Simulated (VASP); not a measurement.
Set up this calculation in VASP 6.6.1, as the native input.

```
Task                   : relaxation of volume and atoms at fixed shape
Functional             : PBEsol
Potentials or basis    : VASP PAW PBE potentials, release 64 (Zn, Ga_d, O, Al)
Cutoff                 : 700 eV
k mesh                 : 1 × 1 × 1, shifted
Occupations            : fermi-dirac, width 0.05 eV
Spin                   : no spin polarisation
Dipole correction      : no
Further INCAR settings : LREAL = Auto; ALGO = Normal; EDIFF = 1e-07; ISYM = -1; IBRION = 2; EDIFFG = -0.03; NSW = 100; ISIF = 8
```

The structure of Al3Zn8Ga13O32 lies in POSCAR:

```
Al3Zn8Ga13O32
1.0
    8.2926660000      0.0000000000      0.0000000000
    0.0000000000      8.2926660000      0.0000000000
    0.0000000000      0.0000000000      8.2926660000
Zn Ga O Al
8 13 32 3
Direct
    0.8727320000      0.3777430000      0.3778910000
    0.3741870000      0.8762350000      0.3745190000
    0.3708250000      0.3740350000      0.8717080000
    0.1261960000      0.1247490000      0.1298600000
    0.8774130000      0.8738520000      0.8740930000
    0.6241510000      0.6263380000      0.1285110000
    0.6208030000      0.1212000000      0.6249900000
    0.1228640000      0.6288950000      0.6239980000
    0.5003600000      0.0042980000      0.0017300000
    0.7434620000      0.2489100000      0.0004910000
    0.7488530000      0.0003240000      0.2539310000
    0.2534980000      0.7524990000      0.9957510000
    0.2518470000      0.2526470000      0.4978100000
    0.2473240000      0.4956940000      0.2502450000
    0.4987960000      0.2505550000      0.2511980000
    0.7497820000      0.7505070000      0.5004060000
    0.2517520000      0.9975710000      0.7440040000
    0.7510180000      0.5000310000      0.7485460000
    0.9996310000      0.7508120000      0.2521390000
    0.9991870000      0.2512510000      0.7457110000
    0.5017940000      0.7515550000      0.7522210000
    0.5137550000      0.0075990000      0.2410760000
    0.7386990000      0.2350840000      0.2403590000
    0.5127140000      0.2369210000      0.0109520000
    0.7356690000      0.0115730000      0.0120030000
    0.0103280000      0.5106740000      0.2438570000
    0.2386450000      0.7361990000      0.2397010000
    0.0107910000      0.7393590000      0.0121660000
    0.2340980000      0.5119770000      0.0123050000
    0.0133080000      0.0120960000      0.7370530000
    0.2386670000      0.2386180000      0.7384810000
    0.0130030000      0.2368470000      0.5110850000
    0.2393000000      0.0080470000      0.5092490000
    0.2640570000      0.2568380000      0.2564980000
    0.4894930000      0.4848910000      0.2626300000
    0.4839140000      0.2634520000      0.4890490000
    0.2609890000      0.4871130000      0.4849190000
    0.5119980000      0.5121660000      0.7386890000
    0.7387690000      0.7405530000      0.7358610000
    0.5128420000      0.7343630000      0.5126100000
    0.7365080000      0.5124450000      0.5148090000
    0.7624500000      0.7660410000      0.2630750000
    0.9866960000      0.9870170000      0.2679340000
    0.9866150000      0.7595370000      0.4857300000
    0.7639560000      0.9912790000      0.4847590000
    0.7634050000      0.2618940000      0.7609640000
    0.9874990000      0.4922640000      0.7623380000
    0.9890770000      0.2601560000      0.9889970000
    0.7631660000      0.4877340000      0.9892570000
    0.2662240000      0.7607640000      0.7600780000
    0.4918270000      0.9857290000      0.7614750000
    0.4884460000      0.7601400000      0.9921090000
    0.2597090000      0.9858490000      0.9862610000
    0.0032670000      0.4975300000      0.9976740000
    0.9964920000      0.0006850000      0.5008920000
    0.5011530000      0.4992720000      0.5053460000
```

These files were run (other wordings do the same):

INCAR

```
PREC = Accurate
ENCUT = 700
EDIFF = 1E-7
ISMEAR = -1
SIGMA = 0.05
LREAL = Auto
LASPH = True
NELM = 120
ALGO = Normal
ISIF = 8
LWAVE = False
LCHARG = False
GGA = PS
IBRION = 2
NSW = 100
EDIFFG = -0.03
ISYM = -1
GGA_COMPAT = False
NELMIN = 4
```

KPOINTS

```
explicit points
1
Reciprocal
  0.25000000   0.25000000   0.25000000 1
```

Potentials or basis: VASP PAW PBE potentials, release 64 (Zn, Ga_d, O, Al).

Run with:

```sh
$ cat potpaw_PBE.64/Zn/POTCAR potpaw_PBE.64/Ga_d/POTCAR potpaw_PBE.64/O/POTCAR potpaw_PBE.64/Al/POTCAR > POTCAR
$ mpirun -np 1 vasp_std > vasp.out
```

It gave:

- Relaxed volume: 10.22 Å³/atom
- Relaxed cell: a = 8.302 Å, b = 8.302 Å, c = 8.302 Å, α = 90.00°, β = 90.00°, γ = 90.00°
- Space group after relaxing (to 0.1 Å): R-3m (No. 166)
- Energy gained by relaxing: 15.4 meV/atom
- Ionic steps: 12
- Pressure after relaxing: 0.0 GPa
- Largest force after relaxing: 0.029 eV/Å
- Band gap on the k mesh: 3.90 eV

Caveat: the PAW data sets were made with another functional, which shifts forces and pressure a little; a shifted mesh leaves out Γ, where band edges can lie.

Wall time 110 min on 1 thread of Intel(R) Xeon(R) Platinum 8259CL CPU @ 2.50GHz (Skylake/Cascade Lake), on a shared host, peak memory 0.99 GiB.
